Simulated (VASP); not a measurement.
# HfSi (zincblende type) (F-43m) in VASP: relaxation of cell and atoms with PBEsol

Aim: the relaxation of cell and atoms of HfSi (zincblende type) with PBEsol.

Program: VASP 6.6.1. These are calculated values, not measurements. Logs are shortened: lines on timing, memory, paths and dates and some standing lists are left out, and cuts for length are marked.

## (1) The cell of the first run

The structure is cubic, space group F-43m (No. 216). The conventional cell has a = 4.607 Å, b = 4.607 Å, c = 4.607 Å, α = 90.00°, β = 90.00°, γ = 90.00°. Hf (site symmetry -43m) has 4 Si at 1.99 Å within 2.6 Å. Within 2.6 Å of Si (site symmetry -43m) lie 4 Hf at 1.99 Å.

## (2) Relaxation of cell and atoms, PBEsol, target pressure 190 GPa, at which the enthalpy is minimised

INCAR

```
SYSTEM = HfSi
  ALGO = Normal
  EDIFF = 1E-7
  EDIFFG = -0.005
  ENCUT = 500
  GGA = PS
  GGA_COMPAT = .FALSE.
  IBRION = 2
  ISIF = 3
  ISMEAR = -1
  LASPH = .TRUE.
  LCHARG = .FALSE.
  LREAL = .FALSE.
  LWAVE = .FALSE.
  NELM = 120
  NELMIN = 4
  NSW = 32
  PREC = Accurate
  PSTRESS = 1900.0
  SIGMA = 0.1
```

KPOINTS

```
k-points
0
G
  13 13 13
  0 0 0
```

POSCAR

```
HfSi
1.0
    0.0000000000      2.3034421137      2.3034421137
    2.3034421137      0.0000000000      2.3034421137
    2.3034421137      2.3034421137      0.0000000000
Hf Si
1 1
Direct
    0.0000000000      0.0000000000      0.0000000000
    0.2500000000      0.2500000000      0.2500000000
```

Potentials or basis: VASP PAW PBE potentials, release 64 (Hf_pv, Si).

Launch:

```bash
$ cat potpaw_PBE.64/Hf_pv/POTCAR potpaw_PBE.64/Si/POTCAR > POTCAR
$ mpirun -np 1 vasp_std > vasp.out
```

OUTCAR:

```text
SYSTEM = HfSi
   EDIFF = 1E-7
   EDIFFG = -0.005
   ENCUT = 500
   GGA = PS
   IBRION = 2
   ISIF = 3
   ISMEAR = -1
   LASPH = .TRUE.
   LREAL = .FALSE.
   NELM = 120
   NELMIN = 4
   NSW = 32
   PREC = Accurate
   PSTRESS = 1900.0

 ion  position               nearest neighbor table
   1  0.000  0.000  0.000-   2 1.99   2 1.99   2 1.99   2 1.99
   2  0.250  0.250  0.250-   1 1.99   1 1.99   1 1.99   1 1.99

  LATTYP: Found a face centered cubic cell.
 ALAT       =     4.6068842274

  Lattice vectors:

 A1 = (   0.0000000000,   2.3034421137,   2.3034421137)
 A2 = (   2.3034421137,   0.0000000000,   2.3034421137)
 A3 = (   2.3034421137,   2.3034421137,   0.0000000000)

Analysis of symmetry for initial positions (statically):
=====================================================================
 Subroutine PRICEL returns:
 Original cell was already a primitive cell.

 Routine SETGRP: Setting up the symmetry group for a
 face centered cubic supercell.

 Subroutine GETGRP returns: Found 24 space group operations
 (whereof 24 operations were pure point group operations)
 out of a pool of 48 trial point group operations.

The static configuration has the point symmetry T_d .

Analysis of symmetry for dynamics (positions and initial velocities):
=====================================================================
 Subroutine PRICEL returns:
 Original cell was already a primitive cell.

 Routine SETGRP: Setting up the symmetry group for a
 face centered cubic supercell.

 Subroutine GETGRP returns: Found 24 space group operations
 (whereof 24 operations were pure point group operations)
 out of a pool of 48 trial point group operations.

The dynamic configuration has the point symmetry T_d .

 Subroutine INISYM returns: Found 24 space group operations
 (whereof 24 operations are pure point group operations),
 and found     1 'primitive' translations

----------------------------------------------------------------------------------------

                                     Primitive cell

  volume of cell :      24.4434

  direct lattice vectors                    reciprocal lattice vectors
     0.000000000  2.303442114  2.303442114    -0.217066449  0.217066449  0.217066449
     2.303442114  0.000000000  2.303442114     0.217066449 -0.217066449  0.217066449
     2.303442114  2.303442114  0.000000000     0.217066449  0.217066449 -0.217066449
[... 98 lines left out ...]
   EFERMI =   0.00;   METHOD = LEGACY
   ISMEAR =    -1;   SIGMA  =   0.10  broadening in eV -4-tet -1-fermi 0-gaus
   EFERMI_NEDOS =   21; number of points for ismear=-14 and -15
   IALGO  =     38    algorithm
   IMIX   =      4    mixing-type and parameters
     AMIX     =   0.40;   BMIX     =  1.00
     AMIX_MAG =   1.60;   BMIX_MAG =  1.00
  volume/ion in A,a.u.               =      12.22        82.48
  Fermi-wavevector in a.u.,A,eV,Ry     =   1.359555  2.569187 25.148881  1.848391
  Thomas-Fermi vector in A             =   2.486293
   LORBIT       =      0    0 simple, 1 ext, 2 COOP (PROOUT), +10 PAW based schemes
   GGA     = PS    functional components
   LHFCALC =     F    Hartree Fock is set to
   AEXX    =    0.0000 exact exchange contribution
   IVDW    =     0    specifies the selected vdW correction
   LEPSILON=     F    determine dielectric tensor
   LRPA    =     F    only Hartree local field effects (RPA)
 conjugate gradient relaxation of ions
 non-spin polarized calculation
  energy-cutoff  :      500.00
  volume of cell :       24.44
 maximum number of plane-waves:       632
   NGX = 11   NGY = 11   NGZ = 11

--------------------------------------- Ionic step        1  -------------------------------------------

 number of electron      14.0000003 magnetization

 Free energy of the ion-electron system (eV)
  ---------------------------------------------------
  ext. energy  EPLUGINS =         0.00000000
  ---------------------------------------------------
  free energy    TOTEN  =        -5.10539405 eV

  energy without entropy =       -5.08150110  energy(sigma->0) =       -5.09344758

------------------------ aborting loop because EDIFF is reached ----------------------------------------

  FORCE on cell =-STRESS in cart. coord.  units (eV):
  Direction    XX          YY          ZZ          XY          YZ          ZX
  --------------------------------------------------------------------------------------
  -------------------------------------------------------------------------------------
  Total       29.7620606     29.7620606     29.7620606      0.0000000      0.0000000      0.0000000
  in kB     1950.7951857   1950.7951857   1950.7951857      0.0000000      0.0000000      0.0000000
  external PRESSURE =      50.7951857 kB  Pullay stress =    1900.0000000 kB
[... 101 lines left out ...]
--------------------------------------- Ionic step        4  -------------------------------------------

 number of electron      14.0000003 magnetization

 Free energy of the ion-electron system (eV)
  ---------------------------------------------------
  ext. energy  EPLUGINS =         0.00000000
  ---------------------------------------------------
  free energy    TOTEN  =        -5.36747206 eV

  energy without entropy =       -5.34362525  energy(sigma->0) =       -5.35554865

 E-fermi :   9.5932     XC(G=0): -12.9375

 val. band max:        9.5755753642   @ k =   0.3846   0.2308   0.0769
 cond. band min:       9.6316759229   @ k =   0.2308   0.1538   0.0769
 fundamental gap:      0.0561005587
 Fermi energy:         9.5932089238

 k-point     1 :       0.0000    0.0000    0.0000
  band No.  band energies     occupation
      1     -19.9579      2.00000
      2     -19.9579      2.00000
      3     -19.9579      2.00000
      4      -1.8729      2.00000
      5       6.5258      2.00000
      6       6.5258      2.00000
      7       6.5258      2.00000
      8      10.9615      0.00000
      9      10.9615      0.00000
     10      18.4120      0.00000
     11      19.0101      0.00000
[... 309 lines left out ...]
 k-point    24 :       0.4615    0.1538    0.0000
  band No.  band energies     occupation
      1     -20.7476      2.00000
      2     -20.1736      2.00000
      3     -20.1180      2.00000
      4       1.8633      2.00000
      5       5.4348      2.00000
      6       6.7353      2.00000
      7       7.6300      2.00000
      8      11.6053      0.00000
      9      13.2864      0.00000
     10      14.0532      0.00000
     11      17.6250      0.00000

 [... further k-points ...]

------------------------ aborting loop because EDIFF is reached ----------------------------------------

  FORCE on cell =-STRESS in cart. coord.  units (eV):
  Direction    XX          YY          ZZ          XY          YZ          ZX
  --------------------------------------------------------------------------------------
  -------------------------------------------------------------------------------------
  Total       29.2449572     29.2449572     29.2449572      0.0000000      0.0000000      0.0000000
  in kB     1899.9480424   1899.9480424   1899.9480424      0.0000000      0.0000000      0.0000000
  external PRESSURE =      -0.0519576 kB  Pullay stress =    1900.0000000 kB
[... 21 lines left out ...]
  energy  without entropy=       -5.3436252537  energy(sigma->0) =       -5.35554865

  enthalpy is  TOTEN    =        23.8782848795 eV   P V=       29.2457569355

 reached required accuracy - stopping structural energy minimisation
```

Wall time 35 s (1 thread of AMD EPYC 9R45 (Zen 5), shared host); peak memory 0.13 GiB.

Results:

| Property | Result |
| --- | --- |
| Free energy | -5.3675 eV |
| Relaxed volume | 12.33 Å³/atom |
| Relaxed cell | a = 3.267 Å, b = 3.267 Å, c = 3.267 Å, α = 60.00°, β = 60.00°, γ = 60.00° |
| Space group after relaxing (to 0.1 Å) | F-43m (No. 216) |
| Energy change on relaxing (the run minimises the enthalpy) | -131.0 meV/atom |
| Ionic steps | 4 |
| Pressure after relaxing | 190.0 GPa |
| Band gap on the k mesh | zero (bands 7 and 8 overlap by 2.98 eV) |

Step by step:
```
step  energy change (eV)  largest force (eV/Å)  pressure (GPa)  volume (Å³)
   1              0.0000                0.0000          195.08        24.44
   2             -1.5657                0.0000          165.20        25.84
   3             -0.2680                0.0000          189.88        24.67
   4             -0.2621                0.0000          189.99        24.66
```

Final structure:
```cif
data_structure
_symmetry_space_group_name_H-M 'P 1'
_symmetry_Int_Tables_number 1
_cell_length_a 3.2672
_cell_length_b 3.2672
_cell_length_c 3.2672
_cell_angle_alpha 60.000
_cell_angle_beta 60.000
_cell_angle_gamma 60.000
_cell_volume 24.66
loop_
_atom_site_label
_atom_site_type_symbol
_atom_site_fract_x
_atom_site_fract_y
_atom_site_fract_z
_atom_site_occupancy
Hf1 Hf 0.00000 0.00000 0.00000 1
Si1 Si 0.25000 0.25000 0.25000 1
```

Levels at points of the mesh, in eV from the Fermi level:
| k point | band 5 | band 6 | band 7 | band 8 | band 9 | band 10 |
| --- | --- | --- | --- | --- | --- | --- |
| (0.00, 0.00, 0.00) | -3.07 | -3.07 | -3.07 | 1.37 | 1.37 | 8.82 |

Caveat: the cell is relaxed towards a set pressure, so the run minimises the enthalpy, not the energy; the PAW data sets were made with another functional, which shifts forces and pressure a little; spin-orbit coupling is left out, which moves the levels of the heavy elements.

The gap in the log of VASP goes by the Fermi energy; the results here count the filled bands.